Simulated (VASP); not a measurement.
# WSeS in VASP: single point with LDA

Aim: the single point of WSeS with LDA.

Program: VASP 6.6.1. These are calculated values, not measurements. Logs are shortened: lines on timing, memory, paths and dates and some standing lists are left out, and cuts for length are marked.

## Step 1: The cell of the first run

The cell holds a slab with vacuum, 3 atoms: a = 3.216 Å, b = 3.216 Å, c = 24.560 Å, α = 90.00°, β = 90.00°, γ = 120.00°.

## Step 2: Single point, LDA

Contents of INCAR:

```
SYSTEM = WSeS
PREC = Accurate
ENCUT = 400
EDIFF = 1E-6
ISMEAR = 0
SIGMA = 0.04
LREAL = .False.
LASPH = .True.
NELM = 120
ALGO = Normal
ISIF = 2
LWAVE = .False.
LCHARG = .True.
LDIPOL = .True.
IDIPOL = 3
DIPOL = 0.5 0.5 0.628
GGA = CA
LELF = .True.
LVHAR = .True.
LVACPOTAV = .True.
NBANDS = 20
GGA_COMPAT = .False.
NELMDL = -8
```

Contents of KPOINTS:

```
regular mesh
0
Gamma
  12 12 1
  0 0 0
```

Contents of POSCAR:

```
WSeS
1.0
    3.2164281848      0.0000000000      0.0000000000
   -1.6082140924      2.7855085175      0.0000000000
    0.0000000000      0.0000000000     24.5600000000
S W Se
1 1 1
Direct
    0.3333333333      0.6666666667      0.5643202457
    0.6666666667      0.3333333333      0.6261393137
    0.3333333333      0.6666666667      0.6947929497
```

Potentials or basis: VASP PAW LDA potentials, release 64 (S, W_sv, Se).

On the command line:

```sh
> cat potpaw_LDA.64/S/POTCAR potpaw_LDA.64/W_sv/POTCAR potpaw_LDA.64/Se/POTCAR > POTCAR
> mpirun -np 1 vasp_std > vasp.out
```

OUTCAR:

```text
SYSTEM = WSeS
   PREC = Accurate
   ENCUT = 400
   EDIFF = 1E-6
   ISMEAR = 0
   LREAL = .False.
   LASPH = .True.
   NELM = 120
   ISIF = 2
   GGA = CA
   NELMDL = -8

 ion  position               nearest neighbor table
   1  0.333  0.667  0.564-   2 2.40   2 2.40   2 2.40
   2  0.667  0.333  0.626-   1 2.40   1 2.40   1 2.40   3 2.51   3 2.51   3 2.51
   3  0.333  0.667  0.695-   2 2.51   2 2.51   2 2.51

  LATTYP: Found a hexagonal cell.
 ALAT       =     3.2164281848
 C/A-ratio  =     7.6357992745

  Lattice vectors:

 A1 = (   3.2164281848,   0.0000000000,   0.0000000000)
 A2 = (  -1.6082140924,   2.7855085175,   0.0000000000)
 A3 = (   0.0000000000,   0.0000000000,  24.5600000000)

Analysis of symmetry for initial positions (statically):
=====================================================================
 Subroutine PRICEL returns:
 Original cell was already a primitive cell.

 Routine SETGRP: Setting up the symmetry group for a
 hexagonal supercell.

 Subroutine GETGRP returns: Found  6 space group operations
 (whereof  6 operations were pure point group operations)
 out of a pool of 24 trial point group operations.

The static configuration has the point symmetry C_3v.

Analysis of symmetry for dynamics (positions and initial velocities):
=====================================================================
 Subroutine PRICEL returns:
 Original cell was already a primitive cell.

 Routine SETGRP: Setting up the symmetry group for a
 hexagonal supercell.

 Subroutine GETGRP returns: Found  6 space group operations
 (whereof  6 operations were pure point group operations)
 out of a pool of 24 trial point group operations.

The dynamic configuration has the point symmetry C_3v.

 Subroutine INISYM returns: Found  6 space group operations
 (whereof  6 operations are pure point group operations),
 and found     1 'primitive' translations

----------------------------------------------------------------------------------------

                                     Primitive cell

  volume of cell :     220.0426

  direct lattice vectors                    reciprocal lattice vectors
     3.216428185  0.000000000  0.000000000     0.310903879  0.179500438  0.000000000
    -1.608214092  2.785508517  0.000000000     0.000000000  0.359000877  0.000000000
     0.000000000  0.000000000 24.560000000     0.000000000  0.000000000  0.040716612

  length of vectors
     3.216428185  3.216428185 24.560000000     0.359000877  0.359000877  0.040716612

  position of ions in fractional coordinates (direct lattice)
     0.333333333  0.666666667  0.564320246
     0.666666667  0.333333333  0.626139314
     0.333333333  0.666666667  0.694792950

  ion indices of the primitive-cell ions
   primitive index   ion index
                 1           1
                 2           2
                 3           3

----------------------------------------------------------------------------------------

 KPOINTS: regular mesh

Automatic generation of k-mesh.
 Grid dimensions read from file:
 generate k-points for:   12   12    1

 Generating k-lattice:

  Cartesian coordinates                     Fractional coordinates (reciprocal lattice)
     0.025908657  0.014958370  0.000000000     0.083333333  0.000000000  0.000000000
     0.000000000  0.029916740  0.000000000     0.000000000  0.083333333  0.000000000
     0.000000000  0.000000000  0.040716612     0.000000000  0.000000000  1.000000000

  Length of vectors
     0.029916740  0.029916740  0.040716612

  Shift w.r.t. Gamma in fractional coordinates (k-lattice)
     0.000000000  0.000000000  0.000000000

 Subroutine IBZKPT returns following result:
 ===========================================

 Found     19 irreducible k-points:

 Following reciprocal coordinates:
            Coordinates               Weight
  0.000000  0.000000  0.000000      1.000000
  0.083333  0.000000  0.000000      6.000000
  0.166667  0.000000  0.000000      6.000000
  0.250000  0.000000  0.000000      6.000000
  0.333333 -0.000000  0.000000      6.000000
  0.416667  0.000000  0.000000      6.000000
[... 11 lines left out ...]
  0.333333  0.250000  0.000000     12.000000
  0.333333  0.333333  0.000000      2.000000
   k-points           NKPTS =     19   k-points in BZ     NKDIM =     19   number of bands    NBANDS=     20
   number of dos      NEDOS =    301   number of ions     NIONS =      3
   total plane-waves  NPLWV =  92160
   dimension x,y,z NGX =    24 NGY =   24 NGZ =  160
   dimension x,y,z NGXF=    48 NGYF=   48 NGZF=  320
   ions per type =               1   1   1
   NGX,Y,Z   is equivalent  to a cutoff of  12.40, 12.40, 10.83 a.u.
   NGXF,Y,Z  is equivalent  to a cutoff of  24.81, 24.81, 21.66 a.u.
 SYSTEM =  WSeS
   PREC   = accura    normal or accurate (medium, high low for compatibility)
   ISTART =      0    job   : 0-new  1-cont  2-samecut
   ICHARG =      2    charge: 1-file 2-atom 10-const
   ISPIN  =      1    spin polarized calculation?
   LNONCOLLINEAR =      F non collinear calculations
   LSORBIT =      F    spin-orbit coupling
   LASPH  =      T    aspherical Exc in radial PAW
   ENCUT  =  400.0 eV  29.40 Ry    5.42 a.u.   5.25  5.25 40.05*2*pi/ulx,y,z
   NELM   =    120;   NELMIN=  2; NELMDL= -8     # of ELM steps
   EDIFF  = 0.1E-05   stopping-criterion for ELM
   LREAL  =      F    real-space projection
   EDIFFG = 0.1E-04   stopping-criterion for IOM
   NSW    =      0    number of steps for IOM
   IBRION =     -1    ionic relax: 0-MD 1-quasi-New 2-CG
   NFREE  =      0    steps in history (QN), initial steepest desc. (CG)
   ISIF   =      2    stress and relaxation
   ISYM   =      2    0-nonsym 1-usesym 2-fastsym
   POTIM  = 0.5000    time-step for ionic-motion
   TEBEG  =    0.0;   TEEND  =   0.0 temperature during run
   PSTRESS=    0.0 pullay stress
   NELECT =      26.0000    total number of electrons
   NUPDOWN=      -1.0000    fix difference up-down
   EMIN   =  10.00;   EMAX   =-10.00  energy-range for DOS
   EFERMI =   0.00;   METHOD = LEGACY
   ISMEAR =     0;   SIGMA  =   0.04  broadening in eV -4-tet -1-fermi 0-gaus
   EFERMI_NEDOS =   21; number of points for ismear=-14 and -15
   IALGO  =     38    algorithm
   IMIX   =      4    mixing-type and parameters
     AMIX     =   0.40;   BMIX     =  1.00
     AMIX_MAG =   1.60;   BMIX_MAG =  1.00
  volume/ion in A,a.u.               =      73.35       494.97
  Fermi-wavevector in a.u.,A,eV,Ry     =   0.803336  1.518084  8.780495  0.645348
  Thomas-Fermi vector in A             =   1.911184
   LORBIT       =      0    0 simple, 1 ext, 2 COOP (PROOUT), +10 PAW based schemes
   GGA     = CA    functional components
   LHFCALC =     F    Hartree Fock is set to
   AEXX    =    0.0000 exact exchange contribution
   IVDW    =     0    specifies the selected vdW correction
   LEPSILON=     F    determine dielectric tensor
   LRPA    =     F    only Hartree local field effects (RPA)
 non-spin polarized calculation
 Gauss-broadening in eV      SIGMA  =   0.04
  energy-cutoff  :      400.00
  volume of cell :      220.04
 maximum number of plane-waves:      4028
 NGX is ok and might be reduce to    24
   NGX = 11   NGY = 11   NGZ = 81

 dipolmoment           0.000000      0.000000      0.000017 electrons x Angstroem

 number of electron      26.0000001 magnetization

 dipolmoment           0.000000      0.000000     -0.032834 electrons x Angstroem

 Free energy of the ion-electron system (eV)
  ---------------------------------------------------
  ext. energy  EPLUGINS =         0.00000000
  ---------------------------------------------------
  free energy    TOTEN  =       -25.10362133 eV

  energy without entropy =      -25.10362133  energy(sigma->0) =      -25.10362133

 E-fermi :  -2.3217     XC(G=0):  -3.2952

 val. band max:       -2.6265263977   @ k =   0.3333   0.3333   0.0000
 cond. band min:      -0.8724654958   @ k =   0.3333   0.3333   0.0000
 fundamental gap:      1.7540609018
 Fermi energy:        -2.3217461435

 k-point     1 :       0.0000    0.0000    0.0000
  band No.  band energies     occupation
      1     -76.0882      2.00000
      2     -40.6225      2.00000
      3     -40.4548      2.00000
      4     -40.4548      2.00000
      5     -17.4998      2.00000
      6     -15.8608      2.00000
[... 12 lines left out ...]
     19       2.7589      0.00000
     20       3.0561      0.00000

 k-point     2 :       0.0833    0.0000    0.0000
  band No.  band energies     occupation
      1     -76.0872      2.00000
      2     -40.6185      2.00000
      3     -40.4758      2.00000
      4     -40.4596      2.00000
      5     -17.3868      2.00000
      6     -15.8120      2.00000
[... 12 lines left out ...]
     19       3.0432      0.00000
     20       3.2072      0.00000

 k-point     3 :       0.1667    0.0000    0.0000
  band No.  band energies     occupation
      1     -76.0844      2.00000
      2     -40.6078      2.00000
      3     -40.5330      2.00000
      4     -40.4730      2.00000
      5     -17.0636      2.00000
      6     -15.6733      2.00000
[... 12 lines left out ...]
     19       3.5149      0.00000
     20       3.6405      0.00000

 k-point     4 :       0.2500    0.0000    0.0000
  band No.  band energies     occupation
      1     -76.0806      2.00000
      2     -40.6102      2.00000
      3     -40.5931      2.00000
      4     -40.4911      2.00000
      5     -16.5794      2.00000
      6     -15.4689      2.00000
[... 314 lines left out ...]
 k-point    18 :       0.3333    0.2500    0.0000
  band No.  band energies     occupation
      1     -76.0717      2.00000
      2     -40.7088      2.00000
      3     -40.6161      2.00000
      4     -40.5583      2.00000
      5     -15.1440      2.00000
      6     -14.8402      2.00000
[... 12 lines left out ...]
     19       4.9484      0.00000
     20       6.2330      0.00000

 k-point    19 :       0.3333    0.3333    0.0000
  band No.  band energies     occupation
      1     -76.0712      2.00000
      2     -40.6851      2.00000
      3     -40.6526      2.00000
      4     -40.5563      2.00000
      5     -15.0538      2.00000
      6     -14.7883      2.00000
[... 12 lines left out ...]
     19       4.2675      0.00000
     20       6.4939      0.00000

------------------------ aborting loop because EDIFF is reached ----------------------------------------

  FORCE on cell =-STRESS in cart. coord.  units (eV):
  Direction    XX          YY          ZZ          XY          YZ          ZX
  --------------------------------------------------------------------------------------
  -------------------------------------------------------------------------------------
  Total       -0.7513371     -0.7513371      0.1487021      0.0000000     -0.0000000      0.0000000
  in kB       -5.4706472     -5.4706472      1.0827319      0.0000000     -0.0000000      0.0000000
  external PRESSURE =      -3.2861875 kB  Pullay stress =       0.0000000 kB

 VOLUME and BASIS-vectors are now :
 -----------------------------------------------------------------------------
  energy-cutoff  :      400.00
  volume of cell :      220.04
      direct lattice vectors                 reciprocal lattice vectors
     3.216428185  0.000000000  0.000000000     0.310903879  0.179500438  0.000000000
    -1.608214092  2.785508517  0.000000000     0.000000000  0.359000877  0.000000000
     0.000000000  0.000000000 24.560000000     0.000000000  0.000000000  0.040716612

 POSITION                                       TOTAL-FORCE (eV/Angst)
 -----------------------------------------------------------------------------------
     -0.00000      1.85701     13.85971        -0.000000      0.000000      0.001531
      1.60821      0.92850     15.37798         0.000000      0.000000     -0.106684
     -0.00000      1.85701     17.06411         0.000000     -0.000000      0.105153
 -----------------------------------------------------------------------------------
    total drift:                                0.000000      0.000000      0.000271

  FREE ENERGIE OF THE ION-ELECTRON SYSTEM (eV)
  ---------------------------------------------------
  free  energy   TOTEN  =       -25.1036213286 eV

  energy  without entropy=      -25.1036213286  energy(sigma->0) =      -25.10362133

 vacuum level on the upper side and lower side of the slab         2.759         3.423
```

Run time: 82 s. Hardware: 1 thread of Intel Xeon Platinum 8375C at 2.90GHz (Ice Lake), shared host; peak memory 0.26 GiB.

Results:

| Quantity | Value |
| --- | --- |
| Free energy | -25.1036 eV |
| Largest force | 0.107 eV/Å |
| Band gap on the k mesh | 1.75 eV |

Forces in eV/Å, atoms in the order of the input:
```
S    0.000  0.000  0.002
W    0.000  0.000 -0.107
Se   0.000  0.000  0.105
```

Levels at points of the mesh, in eV from the valence-band top:
```tsv
k point	band 9	band 10	band 11	band 12	band 13	band 14	band 15	band 16	band 17	band 18
(0.00, 0.00, 0.00)	-2.75	-2.18	-1.30	-1.30	-0.05	3.04	3.04	3.35	3.35	4.65
(0.50, 0.00, 0.00)	-4.28	-3.26	-2.06	-0.96	-0.87	2.72	3.08	3.93	4.78	4.91
```

Caveat: spin-orbit coupling is left out, which moves the levels of the heavy elements.
